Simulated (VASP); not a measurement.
## TaC: single point with LDA

TaC:

```
Ta C
1.0
     0.00000    2.26660    2.26660
     2.26660    0.00000    2.26660
     2.26660    2.26660    0.00000
Ta C
1 1
Direct
  0.00000 0.00000 0.00000
  0.50000 0.50000 0.50000
```

This cell differs from its parent crystal: volume scaled by 1.06.

```
Program                : VASP 6.6.1
Task                   : single point
Functional             : LDA
Potentials or basis    : VASP PAW LDA potentials, release 64 (Ta_pv, C)
Cutoff                 : 600 eV
k mesh                 : 10 × 10 × 10
Occupations            : fermi-dirac, width 0.05 eV
Spin                   : no spin polarisation
Dipole correction      : no
Further INCAR settings : ALGO = Normal; EDIFF = 1e-06; NBANDS = 14
```

```
Pressure : -23.1 GPa
```

Levels at points of the mesh, in eV from the Fermi level:
| k point | band 4 | band 5 | band 6 | band 7 | band 8 | band 9 | band 10 | band 11 | band 12 | band 13 |
| --- | --- | --- | --- | --- | --- | --- | --- | --- | --- | --- |
| (0.00, 0.00, 0.00) | -14.19 | -1.21 | -1.21 | -1.21 | -0.33 | -0.33 | -0.33 | 0.63 | 0.63 | 6.21 |
| (0.50, 0.00, 0.00) | -10.00 | -8.27 | -5.12 | -5.12 | 2.53 | 2.53 | 3.46 | 5.42 | 9.36 | 9.36 |
| (0.50, 0.50, 0.00) | -12.11 | -4.39 | -4.19 | -1.61 | -1.61 | 2.44 | 3.79 | 3.79 | 6.35 | 7.56 |

Wall time 18 s on 1 thread of Intel(R) Xeon(R) Platinum 8488C (Sapphire Rapids), on a shared host, peak memory 0.15 GiB.

Caveat: spin-orbit coupling is left out, which moves the levels of the heavy elements.
